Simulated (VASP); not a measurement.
# Os (P6_3/mmc) in VASP: settings compared

Aim: see how the results for Os move with the level of theory and the settings. Levels: PBEsol, RPBE+U. Tasks: elastic constants, electric field gradients.

Everything below comes from runs of VASP 6.6.1. Logs are shortened: lines on timing, memory, paths and dates and some standing lists are left out, and cuts for length are marked.

## Step 1: The cell of the first run

The structure is hexagonal, space group P6_3/mmc (No. 194). Conventional cell: a = 2.734 Å, b = 2.734 Å, c = 4.320 Å, α = 90.00°, β = 90.00°, γ = 120.00°. Within 3.5 Å of Os (site symmetry -6m2) lie 12 Os at 2.68 to 2.73 Å.

## Step 2: Elastic constants, PBEsol

INCAR

```
ALGO = Fast ; EDIFF = 1E-8
ENCUT = 600 ; GGA = PS
IBRION = 6 ; ISIF = 3
ISMEAR = -1 ; LASPH = T
LCHARG = F ; LREAL = F
LWAVE = F ; NELM = 80
NFREE = 2 ; NSW = 1
POTIM = 0.015 ; PREC = Accurate
SIGMA = 0.05
```

KPOINTS

```
k-points
0
Gamma
  8 8 5
```

POSCAR

```
Os
1.0
    2.7341000000      0.0000000000      0.0000000000
   -1.3670500000      2.3678000565      0.0000000000
    0.0000000000      0.0000000000      4.3197000000
Os
2
Direct
    0.6666666667      0.3333333333      0.7500000000
    0.3333333333      0.6666666667      0.2500000000
```

Potentials or basis: VASP PAW PBE potentials, release 64 (Os).

Started as:

```console
$ cat potpaw_PBE.64/Os/POTCAR > POTCAR
$ mpirun -np 1 vasp_std > vasp.out
```

OUTCAR:

```text
EDIFF = 1E-8
   ENCUT = 600
   GGA = PS
   IBRION = 6
   ISIF = 3
   ISMEAR = -1
   LASPH = T
   LREAL = F
   NELM = 80
   NFREE = 2
   NSW = 1
   POTIM = 0.015
   PREC = Accurate

 ion  position               nearest neighbor table
   1  0.667  0.333  0.750-   2 2.68   2 2.68   2 2.68   2 2.68   2 2.68   2 2.68
   2  0.333  0.667  0.250-   1 2.68   1 2.68   1 2.68   1 2.68   1 2.68   1 2.68

  LATTYP: Found a hexagonal cell.
 ALAT       =     2.7341000000
 C/A-ratio  =     1.5799348963

  Lattice vectors:

 A1 = (   2.7341000000,   0.0000000000,   0.0000000000)
 A2 = (  -1.3670500000,   2.3678000565,   0.0000000000)
 A3 = (   0.0000000000,   0.0000000000,   4.3197000000)

Analysis of symmetry for initial positions (statically):
=====================================================================
 Subroutine PRICEL returns:
 Original cell was already a primitive cell.

 Routine SETGRP: Setting up the symmetry group for a
 hexagonal supercell.

 Subroutine GETGRP returns: Found 24 space group operations
 (whereof 12 operations were pure point group operations)
 out of a pool of 24 trial point group operations.

The static configuration has the point symmetry D_3d.
 The point group associated with its full space group is D_6h.

Analysis of symmetry for dynamics (positions and initial velocities):
=====================================================================
 Subroutine PRICEL returns:
 Original cell was already a primitive cell.

 Routine SETGRP: Setting up the symmetry group for a
 hexagonal supercell.

 Subroutine GETGRP returns: Found 24 space group operations
 (whereof 12 operations were pure point group operations)
 out of a pool of 24 trial point group operations.

The dynamic configuration has the point symmetry D_3d.
 The point group associated with its full space group is D_6h.

 Subroutine INISYM returns: Found 24 space group operations
 (whereof 12 operations are pure point group operations),
 and found     1 'primitive' translations

----------------------------------------------------------------------------------------

                                     Primitive cell

  volume of cell :      27.9649

  direct lattice vectors                    reciprocal lattice vectors
     2.734100000  0.000000000  0.000000000     0.365751070  0.211166479  0.000000000
    -1.367050000  2.367800057  0.000000000     0.000000000  0.422332957  0.000000000
     0.000000000  0.000000000  4.319700000     0.000000000  0.000000000  0.231497558

  length of vectors
     2.734100000  2.734100000  4.319700000     0.422332957  0.422332957  0.231497558

  position of ions in fractional coordinates (direct lattice)
     0.666666667  0.333333333  0.750000000
     0.333333333  0.666666667  0.250000000

  ion indices of the primitive-cell ions
   primitive index   ion index
                 1           1
                 2           2

----------------------------------------------------------------------------------------

 KPOINTS: k-points

Automatic generation of k-mesh.
 Grid dimensions read from file:
 generate k-points for:    8    8    5

 Generating k-lattice:

  Cartesian coordinates                     Fractional coordinates (reciprocal lattice)
[... 113 lines left out ...]

  FORCE on cell =-STRESS in cart. coord.  units (eV):
  Direction    XX          YY          ZZ          XY          YZ          ZX
  --------------------------------------------------------------------------------------
  -------------------------------------------------------------------------------------
  Total       -0.4734460     -0.4734460     -0.4913478      0.0000000      0.0000000      0.0000000
  in kB      -27.1248907    -27.1248907    -28.1505333      0.0000000      0.0000000      0.0000000
  external PRESSURE =     -27.4667715 kB  Pullay stress =       0.0000000 kB
[... 89 lines left out ...]
  FREE ENERGIE OF THE ION-ELECTRON SYSTEM (eV)
  ---------------------------------------------------
  free  energy   TOTEN  =       -24.5405484041 eV

  energy  without entropy=      -24.5334273726  energy(sigma->0) =      -24.53698789

[... ionic steps 4 to 14 ...]

--------------------------------------- Ionic step       15  -------------------------------------------

 number of electron      16.0000001 magnetization

------------------------ aborting loop because EDIFF is reached ----------------------------------------
[... 67 lines left out ...]
--------------------------------------- Ionic step       17  -------------------------------------------

 number of electron      16.0000001 magnetization

 Free energy of the ion-electron system (eV)
  ---------------------------------------------------
  ext. energy  EPLUGINS =         0.00000000
  ---------------------------------------------------
  free energy    TOTEN  =       -24.54770170 eV

  energy without entropy =      -24.53968738  energy(sigma->0) =      -24.54369454

 E-fermi :   9.0914     XC(G=0): -14.1553

 val. band max:        9.0365491883   @ k =  -0.0000   0.2500   0.2000
 cond. band min:       9.3059372665   @ k =   0.0000   0.0000   0.0000
 fundamental gap:      0.2693880782
 Fermi energy:         9.0914463322

 k-point     1 :       0.0000    0.0000    0.0000
  band No.  band energies     occupation
      1      -1.6858      2.00000
      2       1.4873      2.00000
      3       6.2474      2.00000
      4       6.2474      2.00000
      5       6.4989      2.00000
      6       7.0905      2.00000
      7       7.0905      2.00000
      8       7.7488      2.00000
      9       7.7488      2.00000
     10       9.3059      0.02704
     11      11.0067      0.00000
     12      11.0067      0.00000
[... 331 lines left out ...]
 k-point    24 :       0.3750    0.0000    0.4000
  band No.  band energies     occupation
      1       1.7237      2.00000
      2       2.3896      2.00000
      3       3.8392      2.00000
      4       4.4661      2.00000
      5       7.3149      2.00000
      6       7.3244      2.00000
      7       8.2664      2.00000
      8       8.8016      1.99395
      9      10.7937      0.00000
     10      11.0435      0.00000
     11      11.2387      0.00000
     12      12.9414      0.00000

 [... further k-points ...]
[... 5 lines left out ...]
  --------------------------------------------------------------------------------------
  -------------------------------------------------------------------------------------
  Total       -0.4698274     -0.4698274     -0.4685538      0.0000000      0.0000000      0.0000000
  in kB      -26.9175744    -26.9175744    -26.8446067      0.0000000      0.0000000      0.0000000
  external PRESSURE =     -26.8932518 kB  Pullay stress =       0.0000000 kB
[... 17 lines left out ...]
  FREE ENERGIE OF THE ION-ELECTRON SYSTEM (eV)
  ---------------------------------------------------
  free  energy   TOTEN  =       -24.5477016972 eV

  energy  without entropy=      -24.5396873823  energy(sigma->0) =      -24.54369454

 INTERNAL STRAIN TENSORS FROM STRAINED CELLS
 ============================================

 INTERNAL STRAIN TENSOR FOR ION    1 for displacements in x,y,z  (eV/Angst):
          X           Y           Z          XY          YZ          ZX
  --------------------------------------------------------------------------------
  x     0.00000     0.00000    -0.00000     0.94499     0.00000     0.00000
  y     0.99036    -0.99429     0.00000     0.00023     0.00011    -0.00010
  z    -0.00000     0.00000     0.00000    -0.00000    -0.00888     0.00000

 INTERNAL STRAIN TENSORS FROM DISPLACED ATOMS
 ============================================

 INTERNAL STRAIN TENSOR FOR ION    1 for displacements in x,y,z  (eV/Angst):
          X           Y           Z          XY          YZ          ZX
  --------------------------------------------------------------------------------
  x     0.00000     0.00000     0.00000     0.90077     0.00000     0.00000
  y     0.90077    -0.90077    -0.00000     0.00000     0.00000     0.00000
  z     0.00000    -0.00000    -0.00000     0.00000     0.00000     0.00000

 INTERNAL STRAIN TENSOR FOR ION    2 for displacements in x,y,z  (eV/Angst):
          X           Y           Z          XY          YZ          ZX
  --------------------------------------------------------------------------------
  x    -0.00000     0.00000     0.00000    -0.90077     0.00000     0.00000
  y    -0.90077     0.90077     0.00000     0.00000     0.00000     0.00000
  z     0.00000     0.00000     0.00000     0.00000     0.00000     0.00000

 Eigenvectors and eigenvalues of the dynamical matrix
 ----------------------------------------------------

   1 f  =    6.751188 THz    42.418966 2PiTHz  225.195393 cm-1    27.920658 meV
             X         Y         Z           dx          dy          dz
      1.367050  0.789267  3.239775     0.000000    0.000000    0.707107
     -0.000000  1.578533  1.079925     0.000000   -0.000000   -0.707107
[... 16 lines left out ...]
   5 f  =    0.000000 THz     0.000000 2PiTHz    0.000000 cm-1     0.000000 meV
             X         Y         Z           dx          dy          dz
      1.367050  0.789267  3.239775     0.707107    0.000000    0.000000
     -0.000000  1.578533  1.079925     0.707107    0.000000    0.000000

   6 f/i=    0.000000 THz     0.000000 2PiTHz    0.000002 cm-1     0.000000 meV
             X         Y         Z           dx          dy          dz
      1.367050  0.789267  3.239775     0.000000   -0.333654   -0.623438
     -0.000000  1.578533  1.079925     0.000000   -0.333654   -0.623438

--------------------------------------------------------------------------------------------------------

 ELASTIC MODULI CONTR FROM IONIC RELAXATION (kBar)
 Direction    XX          YY          ZZ          XY          YZ          ZX
 --------------------------------------------------------------------------------
 XX          -4.1026      4.1026      0.0000     -0.0000      0.0000      0.0000
 YY           4.1026     -4.1026     -0.0000      0.0000      0.0000      0.0000
 ZZ           0.0000     -0.0000     -0.0000      0.0000      0.0000      0.0000
 XY          -0.0000      0.0000      0.0000     -4.1026      0.0000      0.0000
 YZ           0.0000      0.0000      0.0000      0.0000      0.0000      0.0000
 ZX           0.0000      0.0000      0.0000      0.0000      0.0000      0.0000
 --------------------------------------------------------------------------------

 TOTAL ELASTIC MODULI (kBar)
 Direction    XX          YY          ZZ          XY          YZ          ZX
 --------------------------------------------------------------------------------
 XX        8029.3652   2312.2331   2390.0918     -0.0000      0.0000      0.0000
 YY        2312.2331   8029.3652   2390.0918      0.0000     -0.0000      0.0000
 ZZ        2390.0918   2390.0918   8837.4654      0.0000      0.0000      0.0000
 XY          -0.0000      0.0000      0.0000   2858.5660      0.0000     -0.0000
 YZ           0.0000      0.0000      0.0000      0.0000   2893.4948      0.0000
 ZX           0.0000      0.0000      0.0000      0.0000      0.0000   2893.4946
 --------------------------------------------------------------------------------
```

Wall time 5.6 min (1 thread of Intel Xeon 6975P-C (Granite Rapids), shared host); peak memory 0.22 GiB.

What came out:

```
Voigt bulk modulus            : 431 GPa
Highest phonon frequency at Γ : 225 cm⁻¹
```

Phonon frequencies in cm⁻¹ (negative: imaginary):
| q point | frequencies |
| --- | --- |
| (0.000, 0.000, 0.000) | 0 0 0 180 180 225 |

Elastic tensor in Voigt notation (GPa, in the Cartesian axes of the cell as first typed):
```
800 228 236   0   0   0
228 800 236   0   0   0
236 236 881   0   0   0
  0   0   0 289   0   0
  0   0   0   0 289   0
  0   0   0   0   0 286
```

Clamped-ion elastic tensor (GPa):
```
801 228 236   0   0   0
228 801 236   0   0   0
236 236 881   0   0   0
  0   0   0 289   0   0
  0   0   0   0 289   0
  0   0   0   0   0 286
```

On the elastic constants: the cell is under a tension of 2.7 GPa (a pressure of −2.7 GPa), the mean of the first three numbers on the first "in kB" line of OUTCAR. By convention, VASP's IBRION = 6 tables give the curvature of the energy in logarithmic strain, while the moduli and stability follow from the slopes of stress against strain. In a stressed cell the two differ by the pressure in the nine constants of the upper-left block (C11, C12, …, C33). So 2.7 GPa was taken from those nine, and the others, such as C44, are unchanged. That makes C11 800 GPa in place of 803, and the Voigt bulk modulus 431 GPa in place of 434. The table in the OUTCAR excerpt is as VASP printed it.

Caveat: the cell is under stress, which shifts elastic constants; the PAW data sets were made with another functional, which shifts forces and pressure a little; spin-orbit coupling is left out, which moves the levels of the heavy elements.

## Step 3: Electric field gradients, RPBE+U

INCAR

```
  PREC = Accurate
  ENCUT = 520
  EDIFF = 1E-8
  ISMEAR = -1
  SIGMA = 0.15
  LREAL = False
  LASPH = True
  NELM = 150
  ALGO = Normal
  ISIF = 2
  LWAVE = False
  LCHARG = False
  LMAXMIX = 4
  LDAU = True
  LDAUTYPE = 2
  LDAUL = 2
  LDAUU = 5.3
  LDAUJ = 0
  LDAUPRINT = 1
  GGA = RP
  LEFG = True
  NBANDS = 15
```

KPOINTS

```
Automatic mesh
0
Gamma
  11 11 6
```

POSCAR is that of step 2.

Potentials or basis: VASP PAW PBE potentials, release 64 (Os).

Started as:

```console
$ cat potpaw_PBE.64/Os/POTCAR > POTCAR
$ mpirun -np 1 vasp_std > vasp.out
```

OUTCAR:

```text
PREC = Accurate
   ENCUT = 520
   EDIFF = 1E-8
   ISMEAR = -1
   LREAL = False
   LASPH = True
   NELM = 150
   ISIF = 2
   GGA = RP

 ion  position               nearest neighbor table
   1  0.667  0.333  0.750-   2 2.68   2 2.68   2 2.68   2 2.68   2 2.68   2 2.68
   2  0.333  0.667  0.250-   1 2.68   1 2.68   1 2.68   1 2.68   1 2.68   1 2.68

  LATTYP: Found a hexagonal cell.
 ALAT       =     2.7341000000
 C/A-ratio  =     1.5799348963

  Lattice vectors:

 A1 = (   2.7341000000,   0.0000000000,   0.0000000000)
 A2 = (  -1.3670500000,   2.3678000565,   0.0000000000)
 A3 = (   0.0000000000,   0.0000000000,   4.3197000000)

Analysis of symmetry for initial positions (statically):
=====================================================================
 Subroutine PRICEL returns:
 Original cell was already a primitive cell.

 Routine SETGRP: Setting up the symmetry group for a
 hexagonal supercell.

 Subroutine GETGRP returns: Found 24 space group operations
 (whereof 12 operations were pure point group operations)
 out of a pool of 24 trial point group operations.

The static configuration has the point symmetry D_3d.
 The point group associated with its full space group is D_6h.

Analysis of symmetry for dynamics (positions and initial velocities):
=====================================================================
 Subroutine PRICEL returns:
 Original cell was already a primitive cell.

 Routine SETGRP: Setting up the symmetry group for a
 hexagonal supercell.

 Subroutine GETGRP returns: Found 24 space group operations
 (whereof 12 operations were pure point group operations)
[... 238 lines left out ...]
     10       9.5139      0.02340
     11      10.3254      0.00011
     12      10.3254      0.00011
     13      18.4476      0.00000
     14      23.5105      0.00000
[... 401 lines left out ...]
      2       2.8976      2.00000
      3       4.0576      2.00000
      4       4.3196      2.00000
      5       5.4801      2.00000
      6       6.0278      2.00000
      7       6.7243      2.00000
      8       7.7324      1.99883
      9       8.2994      1.94985
     10       8.7442      1.33419
     11      10.7748      0.00001
     12      14.6288      0.00000
     13      19.9244      0.00000
     14      24.4205      0.00000
     15      25.5775      0.00000

 [... further k-points ...]
[... 5 lines left out ...]
  --------------------------------------------------------------------------------------
  -------------------------------------------------------------------------------------
  Total       -0.7713379     -0.7713379     -1.5984241     -0.0000000     -0.0000000      0.0000000
  in kB      -44.1918568    -44.1918568    -91.5776719     -0.0000000     -0.0000000      0.0000000
  external PRESSURE =     -59.9871285 kB  Pullay stress =       0.0000000 kB

 VOLUME and BASIS-vectors are now :
 -----------------------------------------------------------------------------
  energy-cutoff  :      520.00
  volume of cell :       27.96
      direct lattice vectors                 reciprocal lattice vectors
     2.734100000  0.000000000  0.000000000     0.365751070  0.211166479  0.000000000
    -1.367050000  2.367800057  0.000000000     0.000000000  0.422332957  0.000000000
     0.000000000  0.000000000  4.319700000     0.000000000  0.000000000  0.231497558

 POSITION                                       TOTAL-FORCE (eV/Angst)
 -----------------------------------------------------------------------------------
      1.36705      0.78927      3.23977         0.000000     -0.000000      0.000000
     -0.00000      1.57853      1.07993        -0.000000      0.000000      0.000000
 -----------------------------------------------------------------------------------
    total drift:                               -0.000000      0.000000     -0.000000

  FREE ENERGIE OF THE ION-ELECTRON SYSTEM (eV)
  ---------------------------------------------------
  free  energy   TOTEN  =        -8.8988400518 eV

  energy  without entropy=       -8.8010442741  energy(sigma->0) =       -8.84994216

 Electric field gradients (V/A^2)
---------------------------------------------------------------------
 ion       V_xx      V_yy      V_zz      V_xy      V_xz      V_yz
---------------------------------------------------------------------
   1      20.604    20.604   -41.209    -0.000    -0.000     0.000
   2      20.604    20.604   -41.209    -0.000     0.000    -0.000
---------------------------------------------------------------------

 Electric field gradients after diagonalization (V/A^2)
 (convention: |V_zz| > |V_xx| > |V_yy|)
----------------------------------------------------------------------
 ion       V_xx      V_yy      V_zz     asymmetry (V_yy - V_xx)/ V_zz
----------------------------------------------------------------------
   1      20.604    20.604   -41.209       0.000
   2      20.604    20.604   -41.209       0.000
----------------------------------------------------------------------

           NMR quadrupolar parameters

 Cq : quadrupolar parameter    Cq=e*Q*V_zz/h
 eta: asymmetry parameters     (V_yy - V_xx)/ V_zz
 Q  : nuclear electric quadrupole moment in mb (millibarn)
----------------------------------------------------------------------
 ion       Cq(MHz)       eta       Q (mb)
----------------------------------------------------------------------
   1      -0.100       0.000       1.000
   2      -0.100       0.000       1.000
----------------------------------------------------------------------
```

OSZICAR:

```text
N       E                     dE             d eps       ncg     rms          rms(c)
DAV:   1     0.117812924509E+03    0.11781E+03   -0.75366E+03  1928   0.103E+03
DAV:   2    -0.476653206587E+01   -0.12258E+03   -0.10766E+03  1969   0.317E+02
DAV:   3    -0.980211688324E+01   -0.50356E+01   -0.48712E+01  2578   0.586E+01
[... 21 lines left out ...]
DAV:  25    -0.889884024334E+01    0.29744E-06   -0.12036E-06  2200   0.136E-02    0.949E-03
DAV:  26    -0.889884014924E+01    0.94100E-07   -0.49459E-07  2025   0.841E-03    0.358E-03
DAV:  27    -0.889884008153E+01    0.67707E-07   -0.11952E-07  2137   0.403E-03    0.715E-04
DAV:  28    -0.889884005737E+01    0.24164E-07   -0.26151E-09   981   0.619E-04    0.177E-04
DAV:  29    -0.889884005178E+01    0.55895E-08   -0.47469E-10   981   0.223E-04
   1 F= -.88988401E+01 E0= -.88499422E+01  d E =-.977958E-01
```

It took 44 s on 1 thread of Intel Xeon Platinum 8259CL at 2.50GHz (Skylake/Cascade Lake), shared host; peak memory 0.15 GiB.

What came out:

```yaml
Free_energy: -8.8988 eV
Pressure: -6.0 GPa
Band_gap_on_the_k_mesh: zero (band 8 reaches 10.98 eV, above the bottom of band 9 at 6.87 eV)
```

Stress tensor (GPa, compression positive):
```
-4.42  0.00  0.00
 0.00 -4.42  0.00
 0.00  0.00 -9.16
```

Electric field gradients, principal values (V/Å²):
| atom | least | middle | greatest (by size) |
| --- | --- | --- | --- |
| 1 Os | 20.604 | 20.604 | -41.209 |
| 2 Os | 20.604 | 20.604 | -41.209 |

Eigenvalues of the final occupation matrices:
```
    site  spin  trace               eigenvalues
site 1 d     1   3.33  0.60 0.66 0.66 0.70 0.70
site 1 d     2   3.33  0.60 0.66 0.66 0.70 0.70
site 2 d     1   3.33  0.60 0.66 0.66 0.70 0.70
site 2 d     2   3.33  0.60 0.66 0.66 0.70 0.70
```

Caveat: without QUAD_EFG the Cq values of the log hold for a quadrupole moment of 1 mb, not for the nuclei; the PAW data sets were made with another functional, which shifts forces and pressure a little; spin-orbit coupling is left out, which moves the levels of the heavy elements; U without spin polarisation on a metal has little footing; the U is typed as a test and isn't derived for this compound.
